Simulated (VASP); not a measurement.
Wanted: the native input for a VASP 6.6.1 run.

| Item | Value |
| --- | --- |
| Task | single point |
| Functional | PBE |
| Potentials or basis | VASP PAW PBE potentials, release 64 (K_sv, Br) |
| Cutoff | 500 eV |
| k mesh | 6 × 6 × 6 |
| Occupations | gaussian, width 0.02 eV |
| Spin | no spin polarisation |
| Dipole correction | no |
| Further INCAR settings | ALGO = Normal; EDIFF = 1e-06; NBANDS = 15 |

The structure of KBr lies in POSCAR:

```
KBr
1.0
    0.0000000000      3.3516785880      3.3516785880
    3.3516785880      0.0000000000      3.3516785880
    3.3516785880      3.3516785880      0.0000000000
K Br
1 1
Direct
    0.0000000000      0.0000000000      0.0000000000
    0.5000000000      0.5000000000      0.5000000000
```

The input as run:

INCAR

```
PREC     = Accurate       # precision mode
ENCUT    = 500            # plane-wave cutoff, eV
EDIFF    = 1E-6           # SCF threshold, eV
ISMEAR   = 0              # smearing method
SIGMA    = 0.02           # smearing width, eV
LREAL    = False          # projectors in reciprocal space
LASPH    = True           # aspherical terms in the spheres
NELM     = 120            # most SCF steps
ALGO     = Normal         # electronic algorithm
ISIF     = 2              # what is computed and relaxed
LWAVE    = False          # write WAVECAR
LCHARG   = False          # write CHGCAR
GGA      = PE             # functional
NBANDS   = 15             # bands
GGA_COMPAT= False
```

KPOINTS

```
Automatic mesh
0
Gamma
  6 6 6
```

Potentials or basis: VASP PAW PBE potentials, release 64 (K_sv, Br).

Run with:

```bash
$ cat potpaw_PBE.64/K_sv/POTCAR potpaw_PBE.64/Br/POTCAR > POTCAR
$ mpirun -np 1 vasp_std > vasp.out
```

It gave:

```json
{
 "Pressure": "0.0 GPa",
 "Band gap on the k mesh": "4.31 eV"
}
```

Wall time 18 s on 1 thread of Intel(R) Xeon(R) Platinum 8488C (Sapphire Rapids), with other jobs on the host, peak memory 0.21 GiB.
